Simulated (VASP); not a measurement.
GaP:

```
Ga P
1.0
     1.96858    1.13656    6.51544
    -1.96858    1.13656    6.51544
     0.00000   -2.27313    6.51544
Ga P
2 2
Direct
  0.56463 0.56463 0.56463
  0.43537 0.43537 0.43537
  0.94261 0.94261 0.94261
  0.05739 0.05739 0.05739
```

Base run:

```yaml
Program: VASP 6.6.1
Functional: PBEsol
Potentials_or_basis: VASP PAW PBE potentials, release 64 (Ga_d, P)
Cutoff: 520 eV
k_mesh: 8 × 8 × 8
Occupations: fermi-dirac, width 0.05 eV
Spin: no spin polarisation
```

Its results: band gap on the k mesh 0.72 eV (least direct gap 0.93 eV); pressure -5.2 GPa; largest force 0.012 eV/Å.

Q: The run is repeated on the same cell with these changes: functional from PBEsol to LDA; potentials or basis from VASP PAW PBE potentials, release 64 (Ga_d, P) to VASP PAW LDA potentials, release 64 (Ga_d, P). What comes out?

A: Band gap on the k mesh 0.69 eV (least direct gap 0.86 eV); pressure -6.9 GPa; largest force 0.005 eV/Å.

Caveats: the cell stands under tension; semilocal functionals underestimate gaps, and a narrow one can read as zero; the PAW data sets were made with another functional, which shifts forces and pressure a little (at least some runs).

A k mesh can miss the band edges.

Wall time of the runs with 4 atoms in the input: LDA single point, 3.9 min; PBEsol single point, 3.9 min. They ran on one MPI rank of AMD EPYC 9R45 (Zen 5). Launch command: `mpirun -np 1 vasp_std > vasp.out`. The times give a sense of scale, and aren't a controlled comparison. The hosts were shared with other jobs, which can slow a run.
